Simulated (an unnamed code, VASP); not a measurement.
Two plane-wave programs on ZrSi2

```
CELL_PARAMETERS angstrom
-2.66136 2.66136 2.29918
2.66136 -2.66136 2.29918
2.66136 2.66136 -2.29918
ATOMIC_POSITIONS crystal
Zr 0.00000 0.00000 0.00000
Si 0.50000 0.00000 0.50000
Si 0.00000 0.50000 0.50000
```

Alike in both runs: task relaxation of cell and atoms; functional PBE; k mesh 14 × 14 × 14; occupations gaussian, width 0.1 eV; no spin polarisation.

```csv
,VASP,unnamed code
version,VASP 6.6.1,unnamed code
potentials or method,"VASP PAW PBE potentials, release 64 (Zr_sv, Si)","scalar-relativistic, plane waves, PAW"
plane-wave cutoff (eV),600,420
valence electrons in the cell,20,20
```

|  | VASP | unnamed code | unnamed code less VASP |
| --- | --- | --- | --- |
| gap on the k mesh at the Fermi level, each at its own relaxed structure (eV) | none | none | - |
| relaxed volume (Å³/atom) | 21.76 | 21.76 | 0.000 |
| relaxed length of the cell vector where the two differ most in proportion (Å) | 4.413 | 4.413 | -0.0003 |

A gap of «none» marks a metal or a gap that the smearing closes.

Time and hardware:

|  | VASP | unnamed code |
| --- | --- | --- |
| wall time | not given | 32 s |
| run on | 1 core | 1 thread |
| processor | virtual AMD Turin | Intel Xeon 6975P-C (Granite Rapids) |
| launch command | `mpirun -np 1 vasp_std > vasp.out` | `dft run input.yaml --threads 1 --pin off --max-ram 2560MiB --backend cpu --events-out ev --progress --plain --runs-dir out` |

Each time is that of a single run on a shared host, so it is rough. The unnamed code's time covers its whole relaxation, of 5 steps. The unnamed code was a development build. These times show the scale of the cost.
